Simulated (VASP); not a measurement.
Set up this calculation in VASP 6.6.1, as the native input.

```
Task                   : single point
Functional             : PBE
Potentials or basis    : VASP PAW PBE potentials, release 64 (Sr_sv, Sm, Br)
Cutoff                 : 690 eV
k mesh                 : 3 × 3 × 4
Occupations            : gaussian, width 0.1 eV
Spin                   : no spin polarisation
Dipole correction      : no
Second try             : not_converged
Further INCAR settings : ALGO = All; EDIFF = 1e-06; NBANDS = 36
```

The structure of SrSmBr4 lies in POSCAR:

```
SrSmBr4
1.0
    6.6429169500      0.0000000000      0.0000000000
   -3.3214584800      5.7529348400      0.0000000000
    0.0000000000      0.0000000000      5.1605630000
Sr Sm Br
1 1 4
Direct
    0.6666666700      0.3333333300      0.0000000000
    0.0000000000      0.0000000000      0.0000000000
    0.3333333300      0.6666666700      0.0000000000
    0.6643606200      0.8321803100      0.5000000000
    0.1678196900      0.8321803100      0.5000000000
    0.1678196900      0.3356393800      0.5000000000
```

The cell was generated, and may not be a known phase.

One way to write it, as run:

INCAR

```
SYSTEM = SrSmBr4
  PREC = Accurate
  ENCUT = 690
  EDIFF = 1E-6
  ISMEAR = 0
  SIGMA = 0.1
  LREAL = .False.
  LASPH = .True.
  NELM = 300
  ALGO = All
  ISIF = 2
  LWAVE = .False.
  LCHARG = .False.
  GGA = PE
  NBANDS = 36
  GGA_COMPAT = .False.
  LMAXMIX = 6
  ISEARCH = 1
  KPAR = 4
```

KPOINTS

```
Automatic mesh
0
Gamma
  3 3 4
  0 0 0
```

Potentials or basis: VASP PAW PBE potentials, release 64 (Sr_sv, Sm, Br).

Run with:

```sh
$ cat potpaw_PBE.64/Sr_sv/POTCAR potpaw_PBE.64/Sm/POTCAR potpaw_PBE.64/Br/POTCAR > POTCAR
$ mpirun -np 4 vasp_std > vasp.out
```

Results of the run:

* Pressure: 0.2 GPa
* Largest force: 0.973 eV/Å
* Band gap on the k mesh: zero (bands 27 and 28 overlap by 0.06 eV)

Caveat: the k points lie up to 0.36 Å⁻¹ apart; spin-orbit coupling is left out, which moves the levels of the heavy elements; the run has no spin polarisation; semilocal functionals describe open f shells poorly, which spoils levels, moments and volumes.

Wall time 2.8 min on 4 MPI ranks on Intel(R) Xeon(R) 6975P-C (Granite Rapids), with other jobs on the host, peak memory 0.58 GiB a rank.
